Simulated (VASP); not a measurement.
# Fe (C2/c) in VASP: single point with RPBE

Aim: the single point of Fe with RPBE.

All numbers are computed with VASP 6.6.1; they aren't measurements. Logs are shortened: lines on timing, memory, paths and dates and some standing lists are left out, and cuts for length are marked.

## 1. The cell of the first run

The structure is monoclinic, space group C2/c (No. 15). Conventional cell: a = 2.358 Å, b = 8.230 Å, c = 2.410 Å, α = 90.00°, β = 113.09°, γ = 90.00°. Within 3.1 Å of Fe (site symmetry 2) lie 14 Fe at 2.36 to 3.03 Å.

## 2. Single point, RPBE, collinear spin, antiferromagnetic start (10.76 Å³/atom)

Contents of INCAR:

```
SYSTEM = Fe
  ALGO = Normal
  EDIFF = 1E-6
  ENCUT = 600
  GGA = RP
  GGA_COMPAT = .FALSE.
  ISIF = 2
  ISMEAR = -1
  ISPIN = 2
  LASPH = .TRUE.
  LCHARG = .TRUE.
  LELF = .TRUE.
  LMAXMIX = 4
  LORBIT = 11
  LREAL = .FALSE.
  LVHAR = .TRUE.
  LWAVE = .FALSE.
  MAGMOM = 2.007 -2.007
  NBANDS = 19
  NELM = 200
  PREC = Accurate
  SIGMA = 0.05
```

Contents of KPOINTS:

```
k-points
0
G
  16 16 15
  0 0 0
```

Contents of POSCAR:

```
Fe
1.0
   -2.8726093504      2.9466372692      1.1780593062
    2.9466372692     -2.8726093504      1.1780593062
    1.5363669885      1.5363669885     -1.0424770372
Fe
2
Direct
    0.0021231247      0.9978768753      1.0000000000
    0.7478768753      0.2521231247      0.5000000000
```

Potentials or basis: VASP PAW PBE potentials, release 64 (Fe).

On the command line:

```bash
$ cat potpaw_PBE.64/Fe/POTCAR > POTCAR
$ mpirun -np 1 vasp_std > vasp.out
```

OUTCAR:

```text
SYSTEM = Fe
   EDIFF = 1E-6
   ENCUT = 600
   GGA = RP
   ISIF = 2
   ISMEAR = -1
   ISPIN = 2
   LASPH = .TRUE.
   LORBIT = 11
   LREAL = .FALSE.
   NELM = 200
   PREC = Accurate

 ion  position               nearest neighbor table
   1  0.002  0.998  0.000-   2 2.41   2 2.41   2 2.41   2 2.41   2 2.84   2 2.84   2 3.03   2 3.03

   2  0.748  0.252  0.500-   1 2.41   1 2.41   1 2.41   1 2.41   1 2.84   1 2.84   1 3.03   1 3.03

  LATTYP: Found a base centered monoclinic cell.
 ALAT       =     2.3584433810
 B/A-ratio  =     3.4894445882
 C/A-ratio  =     1.0218169354
 COS(beta)  =    -0.3921333104

  Lattice vectors:

 A1 = (  -2.8726093504,   2.9466372692,   1.1780593062)
 A2 = (   2.9466372692,  -2.8726093504,   1.1780593062)
 A3 = (   1.5363669885,   1.5363669885,  -1.0424770372)

Analysis of symmetry for initial positions (statically):
=====================================================================
 Subroutine PRICEL returns:
 Original cell was already a primitive cell.

 Routine SETGRP: Setting up the symmetry group for a
 base centered monoclinic supercell.

 Subroutine GETGRP returns: Found  4 space group operations
 (whereof  2 operations were pure point group operations)
 out of a pool of  4 trial point group operations.

The static configuration has the point symmetry C_2 .
 The point group associated with its full space group is C_2h.

Analysis of symmetry for dynamics (positions and initial velocities):
=====================================================================
 Subroutine PRICEL returns:
 Original cell was already a primitive cell.

 Routine SETGRP: Setting up the symmetry group for a
 base centered monoclinic supercell.

 Subroutine GETGRP returns: Found  4 space group operations
 (whereof  2 operations were pure point group operations)
 out of a pool of  4 trial point group operations.

The dynamic configuration has the point symmetry C_2 .
 The point group associated with its full space group is C_2h.

Analysis of structural, dynamic, and magnetic symmetry:
=====================================================================
 Subroutine PRICEL returns:
 Original cell was already a primitive cell.

 Routine SETGRP: Setting up the symmetry group for a
 base centered monoclinic supercell.

 Subroutine GETGRP returns: Found  4 space group operations
 (whereof  2 operations were pure point group operations)
 out of a pool of  4 trial point group operations.

The overall configuration has the point symmetry C_2 .
 The point group associated with its full space group is C_2h.

 Subroutine INISYM returns: Found  4 space group operations
 (whereof  2 operations are pure point group operations),
 and found     1 'primitive' translations

----------------------------------------------------------------------------------------

                                     Primitive cell

  volume of cell :      21.5140

  direct lattice vectors                    reciprocal lattice vectors
    -2.872609350  2.946637269  1.178059306     0.055066471  0.226910022  0.415567307
     2.946637269 -2.872609350  1.178059306     0.226910022  0.055066471  0.415567307
     1.536366988  1.536366988 -1.042477037     0.318649735  0.318649735 -0.020023590

  length of vectors
     4.280464859  4.280464859  2.409897388     0.476672488  0.476672488  0.451083419

  position of ions in fractional coordinates (direct lattice)
     0.002123125  0.997876875  0.000000000
     0.747876875  0.252123125  0.500000000

  ion indices of the primitive-cell ions
   primitive index   ion index
                 1           1
                 2           2

----------------------------------------------------------------------------------------

 KPOINTS: k-points

Automatic generation of k-mesh.
 Grid dimensions read from file:
 generate k-points for:   16   16   15

 Generating k-lattice:

  Cartesian coordinates                     Fractional coordinates (reciprocal lattice)
     0.003441654  0.014181876  0.025972957     0.062500000  0.000000000 -0.000000000
     0.014181876  0.003441654  0.025972957     0.000000000  0.062500000 -0.000000000
     0.021243316  0.021243316 -0.001334906     0.000000000  0.000000000  0.066666667

  Length of vectors
     0.029792031  0.029792031  0.030072228

  Shift w.r.t. Gamma in fractional coordinates (k-lattice)
     0.000000000  0.000000000  0.000000000

 Subroutine IBZKPT returns following result:
 ===========================================

 Found   1025 irreducible k-points:

 Following reciprocal coordinates:
            Coordinates               Weight
  0.000000  0.000000  0.000000      1.000000
  0.062500  0.000000  0.000000      4.000000
  0.125000  0.000000  0.000000      4.000000
  0.187500  0.000000  0.000000      4.000000
  0.250000  0.000000  0.000000      4.000000
  0.312500  0.000000 -0.000000      4.000000
[... 16 lines left out ...]
 -0.125000  0.062500  0.000000      4.000000
 -0.062500  0.062500  0.000000      2.000000
 [... further k-points ...]
   k-points           NKPTS =   1025   k-points in BZ     NKDIM =   1025   number of bands    NBANDS=     19
   number of dos      NEDOS =    301   number of ions     NIONS =      2
   total plane-waves  NPLWV =  25920
   dimension x,y,z NGX =    36 NGY =   36 NGZ =   20
   dimension x,y,z NGXF=    72 NGYF=   72 NGZF=   40
   ions per type =               2
   NGX,Y,Z   is equivalent  to a cutoff of  13.98, 13.98, 13.80 a.u.
   NGXF,Y,Z  is equivalent  to a cutoff of  27.96, 27.96, 27.59 a.u.
 SYSTEM =  Fe
   PREC   = accura    normal or accurate (medium, high low for compatibility)
   ISTART =      0    job   : 0-new  1-cont  2-samecut
   ICHARG =      2    charge: 1-file 2-atom 10-const
   ISPIN  =      2    spin polarized calculation?
   LNONCOLLINEAR =      F non collinear calculations
   LSORBIT =      F    spin-orbit coupling
   LASPH  =      T    aspherical Exc in radial PAW
   ENCUT  =  600.0 eV  44.10 Ry    6.64 a.u.   8.55  8.55  4.81*2*pi/ulx,y,z
   NELM   =    200;   NELMIN=  2; NELMDL= -5     # of ELM steps
   EDIFF  = 0.1E-05   stopping-criterion for ELM
   LREAL  =      F    real-space projection
   EDIFFG = 0.1E-04   stopping-criterion for IOM
   NSW    =      0    number of steps for IOM
   IBRION =     -1    ionic relax: 0-MD 1-quasi-New 2-CG
   NFREE  =      0    steps in history (QN), initial steepest desc. (CG)
   ISIF   =      2    stress and relaxation
   ISYM   =      2    0-nonsym 1-usesym 2-fastsym
   POTIM  = 0.5000    time-step for ionic-motion
   TEBEG  =    0.0;   TEEND  =   0.0 temperature during run
   PSTRESS=    0.0 pullay stress
   NELECT =      16.0000    total number of electrons
   NUPDOWN=      -1.0000    fix difference up-down
   EMIN   =  10.00;   EMAX   =-10.00  energy-range for DOS
   EFERMI =   0.00;   METHOD = LEGACY
   ISMEAR =    -1;   SIGMA  =   0.05  broadening in eV -4-tet -1-fermi 0-gaus
   EFERMI_NEDOS =   21; number of points for ismear=-14 and -15
   IALGO  =     38    algorithm
   IMIX   =      4    mixing-type and parameters
     AMIX     =   0.40;   BMIX     =  1.00
     AMIX_MAG =   1.60;   BMIX_MAG =  1.00
  volume/ion in A,a.u.               =      10.76        72.59
  Fermi-wavevector in a.u.,A,eV,Ry     =   1.483228  2.802895 29.932362  2.199967
  Thomas-Fermi vector in A             =   2.596916
   LORBIT       =     11    0 simple, 1 ext, 2 COOP (PROOUT), +10 PAW based schemes
   GGA     = RP    functional components
   LHFCALC =     F    Hartree Fock is set to
   AEXX    =    0.0000 exact exchange contribution
   IVDW    =     0    specifies the selected vdW correction
   LEPSILON=     F    determine dielectric tensor
   LRPA    =     F    only Hartree local field effects (RPA)
 spin polarized calculation
  energy-cutoff  :      600.00
  volume of cell :       21.51
 maximum number of plane-waves:       732
 NGX is ok and might be reduce to    36
   NGX = 17   NGY = 17   NGZ =  9

 number of electron      16.0000005 magnetization      -0.0000000

 number of electron      16.0000005 magnetization       0.0000000

 Free energy of the ion-electron system (eV)
  ---------------------------------------------------
  ext. energy  EPLUGINS =         0.00000000
  ---------------------------------------------------
  free energy    TOTEN  =       -14.88798199 eV

  energy without entropy =      -14.86413052  energy(sigma->0) =      -14.87605626

 E-fermi :   6.6897     XC(G=0): -13.3491

 val. band max:        6.6896449398   @ k =   0.3750   0.3750   0.2000
 cond. band min:       6.6896568951   @ k =   0.3750   0.2500   0.0667
 fundamental gap:      0.0000119553
 Fermi energy:         6.6896500898

 spin component 1

 k-point     1 :       0.0000    0.0000    0.0000
  band No.  band energies     occupation
      1      -2.1311      1.00000
      2       1.8336      1.00000
      3       3.8478      1.00000
      4       4.6134      1.00000
      5       5.1095      1.00000
      6       5.2164      1.00000
[... 11 lines left out ...]
     18      32.8937      0.00000
     19      34.4198      0.00000

 k-point     2 :       0.0625    0.0000    0.0000
  band No.  band energies     occupation
      1      -1.9826      1.00000
      2       1.9230      1.00000
      3       3.8766      1.00000
      4       4.6453      1.00000
      5       5.0633      1.00000
      6       5.1392      1.00000
[... 11 lines left out ...]
     18      33.2994      0.00000
     19      34.6726      0.00000

 k-point     3 :       0.1250    0.0000    0.0000
  band No.  band energies     occupation
      1      -1.5472      1.00000
      2       2.1656      1.00000
      3       3.9285      1.00000
      4       4.4018      1.00000
      5       4.8029      1.00000
      6       5.1439      1.00000
[... 434 lines left out ...]
      1      -1.9060      1.00000
      2       1.8947      1.00000
      3       3.8676      1.00000
      4       4.6083      1.00000
      5       5.0328      1.00000
      6       5.1241      1.00000
[... 11 lines left out ...]
     18      33.2451      0.00000
     19      34.4530      0.00000

 k-point    24 :      -0.0625    0.0625    0.0000
  band No.  band energies     occupation
      1      -2.0924      1.00000
      2       1.8195      1.00000
      3       3.8444      1.00000
      4       4.5933      1.00000
      5       5.1159      1.00000
      6       5.2197      1.00000
[... 11 lines left out ...]
     18      33.0240      0.00000
     19      34.3801      0.00000

 [... further k-points ...]

 spin component 2

 k-point     1 :       0.0000    0.0000    0.0000
  band No.  band energies     occupation
      1      -2.1311      1.00000
      2       1.8336      1.00000
      3       3.8478      1.00000
      4       4.6134      1.00000
      5       5.1095      1.00000
      6       5.2164      1.00000
[... 11 lines left out ...]
     18      32.8937      0.00000
     19      34.4198      0.00000

 k-point     2 :       0.0625    0.0000    0.0000
  band No.  band energies     occupation
      1      -1.9826      1.00000
      2       1.9230      1.00000
      3       3.8766      1.00000
      4       4.6453      1.00000
      5       5.0633      1.00000
      6       5.1392      1.00000
[... 11 lines left out ...]
     18      33.2994      0.00000
     19      34.6726      0.00000

 k-point     3 :       0.1250    0.0000    0.0000
  band No.  band energies     occupation
      1      -1.5472      1.00000
      2       2.1656      1.00000
      3       3.9285      1.00000
      4       4.4018      1.00000
      5       4.8029      1.00000
      6       5.1439      1.00000
[... 434 lines left out ...]
      1      -1.9060      1.00000
      2       1.8947      1.00000
      3       3.8676      1.00000
      4       4.6083      1.00000
      5       5.0328      1.00000
      6       5.1241      1.00000
[... 11 lines left out ...]
     18      33.2451      0.00000
     19      34.4530      0.00000

 k-point    24 :      -0.0625    0.0625    0.0000
  band No.  band energies     occupation
      1      -2.0924      1.00000
      2       1.8195      1.00000
      3       3.8444      1.00000
      4       4.5933      1.00000
      5       5.1159      1.00000
      6       5.2197      1.00000
[... 11 lines left out ...]
     18      33.0240      0.00000
     19      34.3801      0.00000

 [... further k-points ...]

------------------------ aborting loop because EDIFF is reached ----------------------------------------

  FORCE on cell =-STRESS in cart. coord.  units (eV):
  Direction    XX          YY          ZZ          XY          YZ          ZX
  --------------------------------------------------------------------------------------
  -------------------------------------------------------------------------------------
  Total        1.7875755      1.7875755      2.2056038      0.0952837     -0.1142199     -0.1142370
  in kB      133.1234662    133.1234662    164.2546673      7.0959204     -8.5061267     -8.5074011
  external PRESSURE =     143.5005332 kB  Pullay stress =       0.0000000 kB

 VOLUME and BASIS-vectors are now :
 -----------------------------------------------------------------------------
  energy-cutoff  :      600.00
  volume of cell :       21.51
      direct lattice vectors                 reciprocal lattice vectors
    -2.872609350  2.946637269  1.178059306     0.055066471  0.226910022  0.415567307
     2.946637269 -2.872609350  1.178059306     0.226910022  0.055066471  0.415567307
     1.536366988  1.536366988 -1.042477037     0.318649735  0.318649735 -0.020023590

 POSITION                                       TOTAL-FORCE (eV/Angst)
 -----------------------------------------------------------------------------------
      2.93428     -2.86025      1.17806         0.014399     -0.014399      0.000000
     -0.63726      2.24765      0.65682        -0.014399      0.014399     -0.000000
 -----------------------------------------------------------------------------------
    total drift:                                0.000000     -0.000000     -0.000000

  FREE ENERGIE OF THE ION-ELECTRON SYSTEM (eV)
  ---------------------------------------------------
  free  energy   TOTEN  =       -14.8879819943 eV

  energy  without entropy=      -14.8641305228  energy(sigma->0) =      -14.87605626

 total charge

# of ion       s       p       d       tot
------------------------------------------
    1        0.520   0.596   6.288   7.404
    2        0.520   0.596   6.288   7.404
--------------------------------------------------
tot          1.039   1.192  12.576  14.807

 magnetization (x)

# of ion       s       p       d       tot
------------------------------------------
    1        0.005   0.017   1.717   1.738
    2       -0.005  -0.017  -1.717  -1.738
--------------------------------------------------
tot          0.000   0.000   0.000   0.000
```

Wall time 33 min (1 thread of Intel Xeon 8259CL, shared host); peak memory 0.77 GiB.

What came out:

```yaml
Free_energy: -14.8880 eV
Pressure: 14.4 GPa
Largest_force: 0.020 eV/Å
Band_gap_on_the_k_mesh: zero (filled and empty bands overlap)
Net_moment: 0.00 μB per cell
Site_moments: Fe +1.74, -1.74 μB
Valence_electrons_inside_the_program's_atomic_spheres: Fe 7.40
```

Forces in eV/Å, atoms in the order of the input:
```
Fe   0.014 -0.014  0.000
Fe  -0.014  0.014  0.000
```

Levels at points of the mesh, in eV from the Fermi level:
Spin up:
```
           k point  band 4  band 5  band 6  band 7  band 8  band 9  band 10  band 11  band 12  band 13
(0.00, 0.00, 0.00)   -2.08   -1.58   -1.47   -1.21   -1.00   -0.38     0.58     1.16     1.38     7.39
(0.50, 0.00, 0.00)   -2.41   -1.47   -1.39   -0.40   -0.13    0.95     1.77     2.21     4.38     6.58
(0.50, 0.50, 0.00)   -2.79   -2.03   -1.45   -1.34   -1.13   -1.08     0.64     1.00     1.48    14.65
```
Spin down:
```tsv
k point	band 4	band 5	band 6	band 7	band 8	band 9	band 10	band 11	band 12	band 13
(0.00, 0.00, 0.00)	-2.08	-1.58	-1.47	-1.21	-1.00	-0.38	0.58	1.16	1.38	7.39
(0.50, 0.00, 0.00)	-2.41	-1.47	-1.39	-0.40	-0.13	0.95	1.77	2.21	4.38	6.58
(0.50, 0.50, 0.00)	-2.79	-2.03	-1.45	-1.34	-1.13	-1.08	0.64	1.00	1.48	14.65
```

Caveat: the cell stands under pressure; the PAW data sets were made with another functional, which shifts forces and pressure a little.
